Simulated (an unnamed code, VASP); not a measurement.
Two plane-wave programs on SnO

Contents of POSCAR:

```
SnO
1.0
    3.1319300000      0.0000000000      0.0000000000
    0.0000000000      3.1319300000      0.0000000000
    0.0000000000      0.0000000000      3.1319300000
Sn O
1 1
Direct
    0.0000000000      0.0000000000      0.0000000000
    0.5000000000      0.5000000000      0.5000000000
```

Contents of INCAR.step1:

```
SYSTEM = SnO
  PREC = Accurate
  ENCUT = 520
  EDIFF = 1E-5
  ISMEAR = -1
  SIGMA = 0.05
  LREAL = .FALSE.
  LASPH = .TRUE.
  NELM = 100
  ALGO = Normal
  ISIF = 2
  LWAVE = .TRUE.
  NBANDS = 17
  GGA = PE
```

File INCAR.step2:

```
SYSTEM = SnO
  PREC = Accurate
  ENCUT = 520
  EDIFF = 1E-6
  ISMEAR = -1
  SIGMA = 0.05
  LREAL = .FALSE.
  LASPH = .TRUE.
  NELM = 100
  ALGO = Normal
  ISIF = 2
  LWAVE = .FALSE.
  LCHARG = .TRUE.
  GGA = PE
  LHFCALC = .TRUE.
  AEXX = 0.4
  HFSCREEN = 0.2
  PRECFOCK = Normal
  LELF = .TRUE.
  LVHAR = .TRUE.
  NBANDS = 17
  ISTART = 1
```

The input KPOINTS:

```
regular mesh
0
G
  5 5 5
  0 0 0
```

Contents of input:

```
crystal:
  lattice:
    - [3.13193, 0.0, 0.0]
    - [0.0, 3.13193, 0.0]
    - [0.0, 0.0, 3.13193]
  atoms:
    - { symbol: Sn, position: [0.0, 0.0, 0.0] }
    - { symbol: O, position: [0.5, 0.5, 0.5] }
hamiltonian:
  xc: { exchange: pbe, correlation: pbe, exx: { coeff: 0.4, omega: 0.2 } }
  pseudopotentials: { kind: paw }
kpoints:
  mp_grid: { grid: [5, 5, 5] }
scf:
  occupations: { method: fermi_dirac, width: 0.05 }
output:
  forces: true
  stress: true
  eigenvalues: true
```

Alike in both runs: task single point; functional PBE-based screened hybrid with a share of 0.4 of exact exchange and HFSCREEN = 0.2; k mesh 5 × 5 × 5; occupations fermi-dirac, width 0.05 eV; no spin polarisation.

```csv
,VASP,unnamed code
version,VASP 6.6.1,unnamed code
potentials or method,"VASP PAW PBE potentials, release 64 (Sn_d, O)",unnamed-code PAW
plane-wave cutoff (eV),520,420
valence electrons in the cell,20,20
```

The unnamed code gave:

* gap on the k mesh at the Fermi level (eV): 2.42
* least direct gap on the mesh (eV): 2.89
* pressure (GPa): -6.0

Problem. Estimate VASP's values.

Solution. gap on the k mesh at the Fermi level (eV): 2.42; least direct gap on the mesh (eV): 2.89; pressure (GPa): -5.8.

VASP's potentials were made for PBE, not for PBE-based screened hybrid.

Noted on the unnamed code's run: odd divisions of the mesh miss points on the zone boundary, where band edges often lie, so the gap on the mesh can be too wide.

Cost of the runs:

|  | VASP | unnamed code |
| --- | --- | --- |
| wall time | not given | 11 s |
| run on | 1 core | 2 threads |
| processor | Intel Xeon 6975P-C (Granite Rapids) | AMD EPYC 7R13 (Zen 3) |
| GPUs | none | 1 NVIDIA H100 GPU |
| launch command | `mpirun -np 1 vasp_std > vasp.out` | not recorded |

Each time is that of a single run on a shared host, so it is rough. A run may also have computed things that aren't shown. The unnamed code was a development build.
